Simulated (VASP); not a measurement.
A run of VASP 6.6.1 is set up as follows.

The input INCAR:

```
PREC = Accurate
ENCUT = 500
EDIFF = 1E-6
ISMEAR = 0
SIGMA = 0.2
LREAL = False
LASPH = True
NELM = 120
ALGO = Normal
ISIF = 2
LWAVE = False
LCHARG = True
GGA = PE
LELF = True
LVHAR = True
NBANDS = 26
GGA_COMPAT = False
```

File KPOINTS:

```
Automatic mesh
0
Gamma
  6 6 6
```

POSCAR

```
Ru2Pt
1.0
    0.0000000000      2.9492423146      2.9492423146
    2.9492423146      0.0000000000      2.9492423146
    2.9492423146      2.9492423146      0.0000000000
Ru Pt
2 1
Direct
    0.7500000000      0.7500000000      0.7500000000
    0.5000000000      0.5000000000      0.5000000000
    0.0000000000      0.0000000000      0.0000000000
```

Potentials or basis: VASP PAW PBE potentials, release 64 (Ru_pv, Pt).

Command:

```console
$ cat potpaw_PBE.64/Ru_pv/POTCAR potpaw_PBE.64/Pt/POTCAR > POTCAR
$ mpirun -np 1 vasp_std > vasp.out
```

(1) Predict the pressure.

(2) What does it give for the band gap on the k mesh?

## Answers

(1) -0.1 GPa.

(2) zero (bands 19 and 20 overlap by 0.35 eV).

Caveat: spin-orbit coupling is left out, which moves the levels of the heavy elements.

Timing: the PBE single point behind this (3 atoms in its input) took 28 s on one MPI rank of Intel Xeon 8481C. The host was shared, so the time is rough.
